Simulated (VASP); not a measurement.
A run of VASP 6.6.1:

The input INCAR:

```
SYSTEM = Cd15Te16
PREC = Accurate
ENCUT = 400
EDIFF = 1E-6
ISMEAR = 0
SIGMA = 0.01
LREAL = Auto
LASPH = .True.
NELM = 120
ALGO = Normal
ISIF = 2
LWAVE = .False.
LCHARG = .False.
GGA = PE
NBANDS = 159
GGA_COMPAT = .False.
```

KPOINTS

```
Automatic mesh
0
Gamma
  2 2 2
  0.5 0.5 0.5
```

Contents of POSCAR:

```
Cd15Te16
1.0
   -6.6173732490      6.6173732490     -6.6173732490
   -6.6173732490     -6.6173732490      6.6173732490
    6.6173732490      6.6173732490      6.6173732490
Cd Te
15 16
Direct
    0.7559861416      0.2493770511      0.0002103207
    0.7567830030     -0.0004395963      0.2497073046
    0.4995650122      0.4995592254      0.0000212739
    0.4927487689      0.2431635946      0.2437421876
    0.4996316953     -0.0005182957      0.4999823907
    0.2493614488      0.7562903796     -0.0002272385
    0.2433334247      0.4929807779      0.2438303942
    0.2428233836      0.2428653223      0.4926269854
    0.2491723799     -0.0006796887      0.7565328016
   -0.0004146720      0.7563461287      0.2493812116
   -0.0004625890      0.4993992898      0.5001296796
   -0.0003345874      0.2490208694      0.7564318620
    0.7503625804      0.7502136780      0.5075992025
    0.7500281975      0.5070281007      0.7502404729
    0.5072067718      0.7500825725      0.7507269290
   -0.0001597783     -0.0002989823      0.2355016015
    0.7484178790      0.2482135888      0.2489277501
    0.7508862927     -0.0004242654      0.5000368637
    0.5001161555      0.5000262865      0.2517339054
    0.4996026543      0.2506505164      0.5000614465
    0.4996653049     -0.0005634247      0.7511282033
    0.2484455424      0.7486085971      0.2487482081
    0.2509404089      0.4998370669      0.5002942572
    0.2484026984      0.2482377505      0.7483677927
    0.2355933999     -0.0002725398     -0.0000814762
   -0.0003609306      0.7505193686      0.4998038820
   -0.0004340138      0.4996146314      0.7513546461
   -0.0003006724      0.2362589300      0.0003631651
    0.7645903786      0.7644750666      0.7648210714
    0.7506327738      0.4998478732     -0.0001384894
    0.5000634916      0.7507838587      0.0001773617
```

Potentials or basis: VASP PAW PBE potentials, release 64 (Cd, Te).

The run is started by

```sh
$ cat potpaw_PBE.64/Cd/POTCAR potpaw_PBE.64/Te/POTCAR > POTCAR
$ mpirun -np 1 vasp_std > vasp.out
```

Hardware: 1 thread of Oxide Virtual Turin-like Processor, with other jobs on the host.

Q: How long does it take, and how much memory?

A: Run time: 34 min on 1 thread of Oxide Virtual Turin-like Processor (shared host), peak memory 1.1 GiB. Counts: scf iterations 17, k points 4.
